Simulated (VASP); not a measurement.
Here is a VASP 6.6.1 calculation.

File INCAR:

```
SYSTEM = Zr30SiO64
PREC     = Accurate       ! precision mode
ENCUT    = 520            ! plane-wave cutoff, eV
EDIFF    = 1E-6           ! SCF threshold, eV
ISMEAR   = -1             ! smearing method
SIGMA    = 0.01           ! smearing width, eV
LREAL    = Auto         
LASPH    = .True.         ! aspherical terms in the spheres
NELM     = 120            ! most SCF steps
ALGO     = Normal         ! electronic algorithm
ISIF     = 2              ! what is computed and relaxed
LWAVE    = .False.        ! write WAVECAR
LCHARG   = .False.        ! write CHGCAR
GGA      = PE             ! functional
NELECT   = 752.0        
NBANDS   = 427            ! bands
GGA_COMPAT= .False.
```

File KPOINTS:

```
regular mesh
0
Gamma
  1 1 1
  0 0 0
```

File POSCAR:

```
Zr30SiO64
1.0
    7.2416182800      7.2416182800      0.0000000000
   -7.2416182800      7.2416182800      0.0000000000
    0.0000000000      0.0000000000     10.5683374900
Zr O Si
30 64 1
Direct
   -0.0417516516      0.0051877402      0.0044126751
    0.2131802274      0.2349201543      0.0064490362
    0.0128610578      0.2681889461      0.2720561566
    0.2510690431      0.0340340730      0.2753134025
    0.0202538130     -0.0033784030      0.4940084712
    0.0007493280      0.2194161416      0.7482725950
    0.2574397448     -0.0321412358      0.7388310031
   -0.0140919887      0.4963890189      0.0076855793
    0.2206082002      0.7572457717     -0.0045397339
   -0.0149468986      0.7708990336      0.2426923782
    0.2434920726      0.5223705326      0.2433344040
    0.0527959475      0.4811457839      0.5066214409
    0.2834853623      0.7263660640      0.5014369723
    0.0170376039      0.7155220496      0.7326886817
    0.2444107925      0.4594602208      0.7726531494
    0.4574813109      0.0091012257      0.0107939069
    0.7152688924      0.2380468099     -0.0021440809
    0.5065860759      0.2750237616      0.2695840526
    0.7455909671      0.0230822541      0.2622751898
    0.5080851592      0.0007288953      0.4961404494
    0.7630501975      0.2519612220      0.5098223360
    0.4810487202      0.2183535683      0.7541567121
    0.7528028835     -0.0221373706      0.7360248486
    0.4814735110      0.4984637896      0.0055320441
    0.7245844878      0.7587917007     -0.0012945785
    0.4809592549      0.7739891516      0.2353331508
    0.7435996114      0.5135268725      0.2437787248
    0.7748142826      0.7327259458      0.5038764920
    0.5169968616      0.7161589699      0.7438177055
    0.7448648420      0.4750879385      0.7676436072
    0.1094239680      0.1292833900      0.1568820272
    0.3912525214      0.4044714565      0.1739326193
    0.1323487114      0.1286520196      0.4047327810
    0.4474643803      0.3988209074      0.4148504765
    0.1514231072      0.3864099795      0.3540273070
    0.4036132500      0.1282199209      0.3576430381
    0.1324920141      0.3834590139      0.1108126572
    0.3550794125      0.1425154904      0.1166637269
    0.1126079813      0.0838762639      0.6644603806
    0.3743585853      0.3558082021      0.6802586343
    0.0918192598      0.1108412718      0.9085729799
    0.3485151993      0.3678231558      0.9315971445
    0.0987823657      0.3528704360      0.8726003453
    0.3395339412      0.1171759866      0.8639064893
    0.1129159220      0.3594110961      0.6402951949
    0.3899859915      0.0789341982      0.6286998318
    0.1076657063      0.6342203478      0.1498513209
    0.3397039618      0.8903864366      0.1513418264
    0.1378943857      0.6300689027      0.3996167231
    0.3667156138      0.8855299674      0.4046352957
    0.1113675529      0.8923156020      0.3274383448
    0.3725716609      0.6450851118      0.3356512971
    0.0806084617      0.8670547867      0.0776300725
    0.3587572001      0.6378956510      0.0854500833
    0.1726880410      0.6072954089      0.6474357759
    0.3769285863      0.8273450645      0.6556505046
    0.1328576845      0.6040089126      0.9025181504
    0.3604925789      0.8710317032      0.9031495631
    0.1243825248      0.8470952670      0.8323015624
    0.3919810241      0.5950496293      0.8358437313
    0.1402392494      0.8544098698      0.5784206641
    0.4417446429      0.6028685176      0.5752547917
    0.6088781189      0.1272200214      0.1568302635
    0.8987255070      0.4023214685      0.1782199526
    0.6435353100      0.1178367575      0.4138849456
    0.9157774387      0.3622767659      0.4348177759
    0.6841627122      0.3461694741      0.3358230340
    0.8838462516      0.1318731545      0.3515428366
    0.6259162663      0.3832356397      0.1009212437
    0.8510931168      0.1351980338      0.1051288694
    0.6350140534      0.1329274808      0.6558180789
    0.8523411985      0.3394308906      0.6780700671
    0.5898332227      0.1128794649      0.9074847722
    0.8436511743      0.3777421044      0.9318202943
    0.6035020377      0.3579845006      0.8503904518
    0.8463540912      0.1199653552      0.8523712464
    0.6311730238      0.4011868923      0.5895014735
    0.8783555863      0.1038979875      0.5979007293
    0.6078055094      0.6342211737      0.1577861563
    0.8412396748      0.8825622159      0.1516952488
    0.6381932666      0.5923903758      0.4174211861
    0.8725160967      0.8802791013      0.4040589287
    0.6142116248      0.8788746688      0.3321761691
    0.8638265793      0.6412932999      0.3361017360
    0.5841875814      0.8711357411      0.0792657703
    0.8564066430      0.6321966475      0.0847516889
    0.6819585090      0.6385216202      0.6677823524
    0.8833510753      0.8485571609      0.6547078836
    0.6295173359      0.6092477766      0.9075932433
    0.8569001472      0.8727153344      0.9010990448
    0.6232439765      0.8581597077      0.8326112762
    0.8959987998      0.5980885544      0.8338133152
    0.6397991912      0.8756863974      0.5828946908
    0.9214743349      0.6145528196      0.5773633028
    0.5360338804      0.4958316155      0.4995367944
```

Potentials or basis: VASP PAW PBE potentials, release 64 (Zr_sv, O, Si).

Command:

```sh
$ cat potpaw_PBE.64/Zr_sv/POTCAR potpaw_PBE.64/O/POTCAR potpaw_PBE.64/Si/POTCAR > POTCAR
$ mpirun -np 1 vasp_gam > vasp.out
```

Q: What does it give for the largest force?

A: 0.060 eV/Å.

Forces in eV/Å, atoms in the order of the input:
```
Zr   0.011  0.013  0.011
Zr   0.022  0.010 -0.003
Zr   0.022 -0.019 -0.005
Zr   0.009 -0.009 -0.016
Zr  -0.008 -0.020  0.027
Zr  -0.016  0.000  0.009
Zr  -0.012  0.016  0.005
Zr   0.014  0.018  0.000
Zr   0.014  0.019  0.007
Zr   0.012 -0.013 -0.013
Zr   0.020 -0.001 -0.009
Zr  -0.007  0.013 -0.011
Zr   0.003  0.005  0.017
Zr  -0.003  0.013 -0.010
Zr  -0.042  0.007  0.013
Zr   0.002  0.010  0.003
Zr   0.013 -0.005  0.001
Zr   0.010 -0.024 -0.009
Zr   0.006 -0.020 -0.004
Zr  -0.009 -0.009 -0.006
Zr  -0.007 -0.010  0.010
Zr   0.041  0.003  0.020
Zr  -0.022  0.017  0.001
Zr   0.014  0.011  0.001
Zr   0.005  0.009  0.006
Zr   0.008 -0.006 -0.015
Zr  -0.001 -0.006 -0.017
Zr  -0.021 -0.014 -0.008
Zr  -0.026 -0.003 -0.004
Zr  -0.011 -0.002  0.006
O    0.008 -0.011 -0.012
O   -0.011  0.002 -0.021
O   -0.020  0.038 -0.013
O   -0.004 -0.035 -0.027
O    0.005  0.008  0.025
O    0.011  0.001  0.025
O   -0.022  0.009  0.019
O   -0.011  0.010  0.024
O    0.012 -0.007 -0.029
O   -0.017  0.005 -0.058
O    0.003  0.007 -0.029
O    0.009 -0.004 -0.011
O   -0.003 -0.006  0.009
O   -0.013 -0.009  0.009
O    0.029 -0.007  0.025
O   -0.017 -0.001  0.011
O   -0.014 -0.006 -0.020
O   -0.019 -0.009 -0.014
O   -0.016 -0.003 -0.022
O   -0.006 -0.010 -0.016
O    0.007  0.019  0.020
O    0.014 -0.011  0.023
O   -0.004 -0.007  0.022
O   -0.003  0.005  0.019
O    0.004  0.008 -0.007
O    0.002  0.000 -0.013
O    0.008 -0.018 -0.020
O    0.010 -0.004 -0.021
O   -0.011  0.007  0.023
O   -0.008 -0.019  0.017
O    0.006 -0.012  0.015
O   -0.019  0.006  0.013
O   -0.006 -0.008 -0.014
O   -0.001  0.004 -0.018
O   -0.003  0.021 -0.023
O   -0.008 -0.014 -0.016
O    0.014  0.004  0.023
O    0.008  0.019  0.021
O   -0.009  0.005  0.021
O   -0.020  0.010  0.032
O    0.011  0.011 -0.019
O    0.010 -0.003 -0.017
O    0.008 -0.004 -0.024
O    0.002 -0.001 -0.014
O   -0.008 -0.014  0.014
O   -0.007  0.000  0.008
O    0.025  0.009  0.026
O    0.000 -0.006  0.012
O   -0.005 -0.001 -0.014
O    0.001 -0.009 -0.023
O    0.005  0.025 -0.017
O   -0.005  0.002 -0.018
O    0.011  0.014  0.030
O    0.001 -0.001  0.023
O   -0.001  0.005  0.019
O    0.002  0.006  0.019
O    0.015  0.017 -0.028
O    0.013  0.006 -0.015
O    0.004 -0.016 -0.014
O    0.006 -0.011 -0.034
O   -0.009  0.009  0.026
O    0.000 -0.008  0.021
O    0.014 -0.011  0.012
O   -0.002 -0.007  0.009
Si  -0.016 -0.008  0.016
```

Caveat: the k points lie up to 0.61 Å⁻¹ apart; the cell carries a net charge on a neutralising background, which shifts energy and pressure.

The PBE single point behind this (95 atoms in its input) took 27 min (wall time) on one MPI rank of Intel Xeon 8259CL. The host was shared, so the time is rough.
